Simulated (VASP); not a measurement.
# Cd (Im-3m) in VASP: settings compared

The runs below take Cd through single point, with LDA, PBE.

Program: VASP 6.6.1. These are calculated values, not measurements. Logs are shortened: lines on timing, memory, paths and dates and some standing lists are left out, and cuts for length are marked.

**1. The cell of the first run**

Symmetry: Im-3m, No. 229, cubic system. The conventional cell has a = 3.344 Å, b = 3.344 Å, c = 3.344 Å, α = 90.00°, β = 90.00°, γ = 90.00°. Cd (site symmetry m-3m) has 14 Cd at 2.90 to 3.34 Å within 3.8 Å.

This isn't the form of Cd at room conditions, which is hcp.

**2. Single point, LDA (18.69 Å³/atom)**

The input, INCAR:

```
ALGO = Normal
EDIFF = 1E-6
ENCUT = 520
GGA = CA
ISIF = 2
ISMEAR = -1
LASPH = T
LCHARG = T
LELF = T
LREAL = F
LVHAR = T
LWAVE = F
NBANDS = 12
NELM = 60
PREC = Accurate
SIGMA = 0.1
```

The input, KPOINTS:

```
k-points
0
Gamma
  15 15 15
```

The input, POSCAR:

```
Cd
1.0
   -1.6718887137      1.6718887137      1.6718887137
    1.6718887137     -1.6718887137      1.6718887137
    1.6718887137      1.6718887137     -1.6718887137
Cd
1
Direct
    0.0000000000      0.0000000000      0.0000000000
```

Potentials or basis: VASP PAW LDA potentials, release 64 (Cd).

Started as:

```console
$ cat potpaw_LDA.64/Cd/POTCAR > POTCAR
$ mpirun -np 1 vasp_std > vasp.out
```

OUTCAR:

```text
EDIFF = 1E-6
   ENCUT = 520
   GGA = CA
   ISIF = 2
   ISMEAR = -1
   LASPH = T
   LREAL = F
   NELM = 60
   PREC = Accurate

 ion  position               nearest neighbor table
   1  0.000  0.000  0.000-

  LATTYP: Found a body centered cubic cell.
 ALAT       =     3.3437774274

  Lattice vectors:

 A1 = (  -1.6718887137,   1.6718887137,   1.6718887137)
 A2 = (   1.6718887137,  -1.6718887137,   1.6718887137)
 A3 = (   1.6718887137,   1.6718887137,  -1.6718887137)

Analysis of symmetry for initial positions (statically):
=====================================================================
 Subroutine PRICEL returns:
 Original cell was already a primitive cell.

 Routine SETGRP: Setting up the symmetry group for a
 body centered cubic supercell.

 Subroutine GETGRP returns: Found 48 space group operations
 (whereof 48 operations were pure point group operations)
 out of a pool of 48 trial point group operations.

The static configuration has the point symmetry O_h .

Analysis of symmetry for dynamics (positions and initial velocities):
=====================================================================
 Subroutine PRICEL returns:
 Original cell was already a primitive cell.

 Routine SETGRP: Setting up the symmetry group for a
 body centered cubic supercell.

 Subroutine GETGRP returns: Found 48 space group operations
 (whereof 48 operations were pure point group operations)
 out of a pool of 48 trial point group operations.

The dynamic configuration has the point symmetry O_h .

 Subroutine INISYM returns: Found 48 space group operations
 (whereof 48 operations are pure point group operations),
 and found     1 'primitive' translations

----------------------------------------------------------------------------------------

                                     Primitive cell

  volume of cell :      18.6931

  direct lattice vectors                    reciprocal lattice vectors
    -1.671888714  1.671888714  1.671888714     0.000000000  0.299062967  0.299062967
     1.671888714 -1.671888714  1.671888714     0.299062967  0.000000000  0.299062967
     1.671888714  1.671888714 -1.671888714     0.299062967  0.299062967  0.000000000

  length of vectors
     2.895796197  2.895796197  2.895796197     0.422938905  0.422938905  0.422938905

  position of ions in fractional coordinates (direct lattice)
     0.000000000  0.000000000  0.000000000

  ion indices of the primitive-cell ions
   primitive index   ion index
                 1           1

----------------------------------------------------------------------------------------

 KPOINTS: k-points

Automatic generation of k-mesh.
 Grid dimensions read from file:
 generate k-points for:   15   15   15

 Generating k-lattice:

  Cartesian coordinates                     Fractional coordinates (reciprocal lattice)
     0.000000000  0.019937531  0.019937531     0.066666667  0.000000000  0.000000000
     0.019937531  0.000000000  0.019937531     0.000000000  0.066666667  0.000000000
     0.019937531  0.019937531  0.000000000     0.000000000  0.000000000  0.066666667

  Length of vectors
     0.028195927  0.028195927  0.028195927

  Shift w.r.t. Gamma in fractional coordinates (k-lattice)
     0.000000000  0.000000000  0.000000000

 Subroutine IBZKPT returns following result:
 ===========================================

 Found    120 irreducible k-points:

 Following reciprocal coordinates:
            Coordinates               Weight
  0.000000  0.000000  0.000000      1.000000
  0.066667  0.000000  0.000000     12.000000
  0.133333  0.000000  0.000000     12.000000
  0.200000  0.000000  0.000000     12.000000
  0.266667  0.000000  0.000000     12.000000
  0.333333  0.000000  0.000000     12.000000
[... 16 lines left out ...]
  0.333333  0.200000  0.000000     48.000000
  0.400000  0.200000  0.000000     24.000000
 [... further k-points ...]
   k-points           NKPTS =    120   k-points in BZ     NKDIM =    120   number of bands    NBANDS=     12
   number of dos      NEDOS =    301   number of ions     NIONS =      1
   total plane-waves  NPLWV =  13824
   dimension x,y,z NGX =    24 NGY =   24 NGZ =   24
   dimension x,y,z NGXF=    48 NGYF=   48 NGZF=   48
   ions per type =               1
   NGX,Y,Z   is equivalent  to a cutoff of  13.78, 13.78, 13.78 a.u.
   NGXF,Y,Z  is equivalent  to a cutoff of  27.56, 27.56, 27.56 a.u.
 SYSTEM =  unknown system
   PREC   = accura    normal or accurate (medium, high low for compatibility)
   ISTART =      0    job   : 0-new  1-cont  2-samecut
   ICHARG =      2    charge: 1-file 2-atom 10-const
   ISPIN  =      1    spin polarized calculation?
   LNONCOLLINEAR =      F non collinear calculations
   LSORBIT =      F    spin-orbit coupling
   LASPH  =      T    aspherical Exc in radial PAW
   ENCUT  =  520.0 eV  38.22 Ry    6.18 a.u.   5.38  5.38  5.38*2*pi/ulx,y,z
   NELM   =     60;   NELMIN=  2; NELMDL= -5     # of ELM steps
   EDIFF  = 0.1E-05   stopping-criterion for ELM
   LREAL  =      F    real-space projection
   EDIFFG = 0.1E-04   stopping-criterion for IOM
   NSW    =      0    number of steps for IOM
   IBRION =     -1    ionic relax: 0-MD 1-quasi-New 2-CG
   NFREE  =      0    steps in history (QN), initial steepest desc. (CG)
   ISIF   =      2    stress and relaxation
   ISYM   =      2    0-nonsym 1-usesym 2-fastsym
   POTIM  = 0.5000    time-step for ionic-motion
   TEBEG  =    0.0;   TEEND  =   0.0 temperature during run
   PSTRESS=    0.0 pullay stress
   NELECT =      12.0000    total number of electrons
   NUPDOWN=      -1.0000    fix difference up-down
   EMIN   =  10.00;   EMAX   =-10.00  energy-range for DOS
   EFERMI =   0.00;   METHOD = LEGACY
   ISMEAR =    -1;   SIGMA  =   0.10  broadening in eV -4-tet -1-fermi 0-gaus
   EFERMI_NEDOS =   21; number of points for ismear=-14 and -15
   IALGO  =     38    algorithm
   IMIX   =      4    mixing-type and parameters
     AMIX     =   0.40;   BMIX     =  1.00
     AMIX_MAG =   1.60;   BMIX_MAG =  1.00
  volume/ion in A,a.u.               =      18.69       126.15
  Fermi-wavevector in a.u.,A,eV,Ry     =   1.412238  2.668743 27.135678  1.994416
  Thomas-Fermi vector in A             =   2.534007
   LORBIT       =      0    0 simple, 1 ext, 2 COOP (PROOUT), +10 PAW based schemes
   GGA     = CA    functional components
   LHFCALC =     F    Hartree Fock is set to
   AEXX    =    0.0000 exact exchange contribution
   IVDW    =     0    specifies the selected vdW correction
   LEPSILON=     F    determine dielectric tensor
   LRPA    =     F    only Hartree local field effects (RPA)
 non-spin polarized calculation
  energy-cutoff  :      520.00
  volume of cell :       18.69
 maximum number of plane-waves:       531
 NGX is ok and might be reduce to    24

 number of electron      11.9999994 magnetization

 Free energy of the ion-electron system (eV)
  ---------------------------------------------------
  ext. energy  EPLUGINS =         0.00000000
  ---------------------------------------------------
  free energy    TOTEN  =        -1.40237461 eV

  energy without entropy =       -1.38996079  energy(sigma->0) =       -1.39616770

 E-fermi :   4.0798     XC(G=0): -12.1715

 val. band max:        4.0451962802   @ k =   0.4000   0.1333  -0.0000
 cond. band min:       4.1171467106   @ k =  -0.4000  -0.4000   0.0667
 fundamental gap:      0.0719504304
 Fermi energy:         4.0798408090

 k-point     1 :       0.0000    0.0000    0.0000
  band No.  band energies     occupation
      1      -6.2186      2.00000
      2      -5.8401      2.00000
      3      -5.8401      2.00000
      4      -5.8401      2.00000
      5      -4.9379      2.00000
      6      -4.9379      2.00000
      7      20.2130      0.00000
      8      20.2130      0.00000
      9      20.2130      0.00000
     10      22.5472      0.00000
     11      22.5472      0.00000
     12      22.5472      0.00000

 k-point     2 :       0.0667    0.0000    0.0000
  band No.  band energies     occupation
      1      -6.0932      2.00000
      2      -5.8612      2.00000
      3      -5.8230      2.00000
      4      -5.7821      2.00000
      5      -4.9596      2.00000
      6      -4.9368      2.00000
      7      19.2352      0.00000
      8      19.9809      0.00000
      9      20.1254      0.00000
     10      21.5179      0.00000
     11      21.6309      0.00000
     12      21.8436      0.00000

 k-point     3 :       0.1333    0.0000    0.0000
  band No.  band energies     occupation
      1      -5.9660      2.00000
      2      -5.9204      2.00000
      3      -5.6149      2.00000
      4      -5.5393      2.00000
      5      -5.0026      2.00000
      6      -4.9332      2.00000
      7      16.7142      0.00000
      8      18.9522      0.00000
      9      19.9137      0.00000
     10      20.0087      0.00000
     11      20.8176      0.00000
     12      21.8248      0.00000
[... 286 lines left out ...]
 k-point    23 :       0.3333    0.2000    0.0000
  band No.  band energies     occupation
      1      -6.3118      2.00000
      2      -6.0270      2.00000
      3      -5.2041      2.00000
      4      -5.0051      2.00000
      5      -4.6912      2.00000
      6       1.2067      2.00000
      7       5.4529      0.00000
      8       9.2370      0.00000
      9      14.4328      0.00000
     10      20.7778      0.00000
     11      23.8054      0.00000
     12      26.0638      0.00000

 k-point    24 :       0.4000    0.2000    0.0000
  band No.  band energies     occupation
      1      -6.3295      2.00000
      2      -6.0441      2.00000
      3      -5.1962      2.00000
      4      -4.9831      2.00000
      5      -4.6601      2.00000
      6       2.6576      2.00000
      7       3.7882      1.89734
      8       9.0717      0.00000
      9      14.2995      0.00000
     10      20.7782      0.00000
     11      24.2289      0.00000
     12      26.0013      0.00000

 [... further k-points ...]
[... 5 lines left out ...]
  --------------------------------------------------------------------------------------
  -------------------------------------------------------------------------------------
  Total        0.8824308      0.8824308      0.8824308      0.0000000     -0.0000000      0.0000000
  in kB       75.6326228     75.6326228     75.6326228      0.0000000     -0.0000000      0.0000000
  external PRESSURE =      75.6326228 kB  Pullay stress =       0.0000000 kB

 VOLUME and BASIS-vectors are now :
 -----------------------------------------------------------------------------
  energy-cutoff  :      520.00
  volume of cell :       18.69
      direct lattice vectors                 reciprocal lattice vectors
    -1.671888714  1.671888714  1.671888714     0.000000000  0.299062967  0.299062967
     1.671888714 -1.671888714  1.671888714     0.299062967  0.000000000  0.299062967
     1.671888714  1.671888714 -1.671888714     0.299062967  0.299062967  0.000000000

 POSITION                                       TOTAL-FORCE (eV/Angst)
 -----------------------------------------------------------------------------------
      0.00000      0.00000      0.00000         0.000000     -0.000000      0.000000
 -----------------------------------------------------------------------------------
    total drift:                                0.000000      0.000000      0.000000

  FREE ENERGIE OF THE ION-ELECTRON SYSTEM (eV)
  ---------------------------------------------------
  free  energy   TOTEN  =        -1.4023746112 eV

  energy  without entropy=       -1.3899607854  energy(sigma->0) =       -1.39616770
```

Run time: 8.6 s. Hardware: 1 thread of Intel Xeon Platinum 8488C (Sapphire Rapids), shared host; peak memory 0.14 GiB.

Results:

| Property | Result |
| --- | --- |
| Free energy | -1.4024 eV |
| Pressure | 7.6 GPa |
| Band gap on the k mesh | zero (bands 6 and 7 overlap by 3.53 eV) |

Levels at points of the mesh, in eV from the Fermi level:
```csv
k point,band 4,band 5,band 6,band 7,band 8,band 9
"(0.00, 0.00, 0.00)",-9.92,-9.02,-9.02,16.13,16.13,16.13
```

Caveat: the cell stands under pressure.

**3. Single point, PBE**

The input, INCAR:

```
SYSTEM = Cd
PREC     = Accurate       ! precision mode
ENCUT    = 520            ! plane-wave cutoff, eV
EDIFF    = 1E-6           ! SCF threshold, eV
ISMEAR   = -1             ! smearing method
SIGMA    = 0.1            ! smearing width, eV
LREAL    = .FALSE.        ! projectors in reciprocal space
LASPH    = .TRUE.         ! aspherical terms in the spheres
NELM     = 60             ! most SCF steps
ALGO     = Normal         ! electronic algorithm
ISIF     = 2              ! what is computed and relaxed
LWAVE    = .FALSE.        ! write WAVECAR
LCHARG   = .TRUE.         ! write CHGCAR
GGA      = PE             ! functional
LELF     = .TRUE.         ! ELF
LVHAR    = .TRUE.       
NBANDS   = 12             ! bands
```

The input, KPOINTS:

```
regular mesh
0
G
  15 15 15
  0 0 0
```

POSCAR is that of step 2.

Potentials or basis: VASP PAW PBE potentials, release 64 (Cd).

Started as:

```console
$ cat potpaw_PBE.64/Cd/POTCAR > POTCAR
$ mpirun -np 1 vasp_std > vasp.out
```

OUTCAR:

```text
SYSTEM = Cd
   PREC = Accurate
   ENCUT = 520
   EDIFF = 1E-6
   ISMEAR = -1
   LREAL = .FALSE.
   LASPH = .TRUE.
   NELM = 60
   ISIF = 2
   GGA = PE

 ion  position               nearest neighbor table
   1  0.000  0.000  0.000-

  LATTYP: Found a body centered cubic cell.
 ALAT       =     3.3437774274

  Lattice vectors:

 A1 = (  -1.6718887137,   1.6718887137,   1.6718887137)
 A2 = (   1.6718887137,  -1.6718887137,   1.6718887137)
 A3 = (   1.6718887137,   1.6718887137,  -1.6718887137)

Analysis of symmetry for initial positions (statically):
[... 529 lines left out ...]
      5      -4.5022      2.00000
      6       2.8811      2.00000
      7       4.0726      1.87799
      8       9.3328      0.00000
      9      14.5732      0.00000
     10      20.9678      0.00000
     11      24.4475      0.00000
     12      26.2499      0.00000

 [... further k-points ...]
[... 5 lines left out ...]
  --------------------------------------------------------------------------------------
  -------------------------------------------------------------------------------------
  Total        1.9670572      1.9670572      1.9670572      0.0000000     -0.0000000      0.0000000
  in kB      168.5953090    168.5953090    168.5953090      0.0000000     -0.0000000      0.0000000
  external PRESSURE =     168.5953090 kB  Pullay stress =       0.0000000 kB

 VOLUME and BASIS-vectors are now :
 -----------------------------------------------------------------------------
  energy-cutoff  :      520.00
  volume of cell :       18.69
      direct lattice vectors                 reciprocal lattice vectors
    -1.671888714  1.671888714  1.671888714     0.000000000  0.299062967  0.299062967
     1.671888714 -1.671888714  1.671888714     0.299062967  0.000000000  0.299062967
     1.671888714  1.671888714 -1.671888714     0.299062967  0.299062967  0.000000000

 POSITION                                       TOTAL-FORCE (eV/Angst)
 -----------------------------------------------------------------------------------
      0.00000      0.00000      0.00000        -0.000000     -0.000000     -0.000000
 -----------------------------------------------------------------------------------
    total drift:                                0.000000      0.000000     -0.000000

  FREE ENERGIE OF THE ION-ELECTRON SYSTEM (eV)
  ---------------------------------------------------
  free  energy   TOTEN  =        -0.4998482696 eV

  energy  without entropy=       -0.4876216930  energy(sigma->0) =       -0.49373498
```

Wall time 9.4 s (1 thread of Intel Xeon Platinum 8488C (Sapphire Rapids), shared host); peak memory 0.15 GiB.

Results:

- Free energy: -0.4998 eV
- Pressure: 16.9 GPa
- Band gap on the k mesh: zero (bands 6 and 7 overlap by 3.57 eV)

Caveat: the cell stands under pressure.

The gap in the log of VASP goes by the Fermi energy; the results here count the filled bands.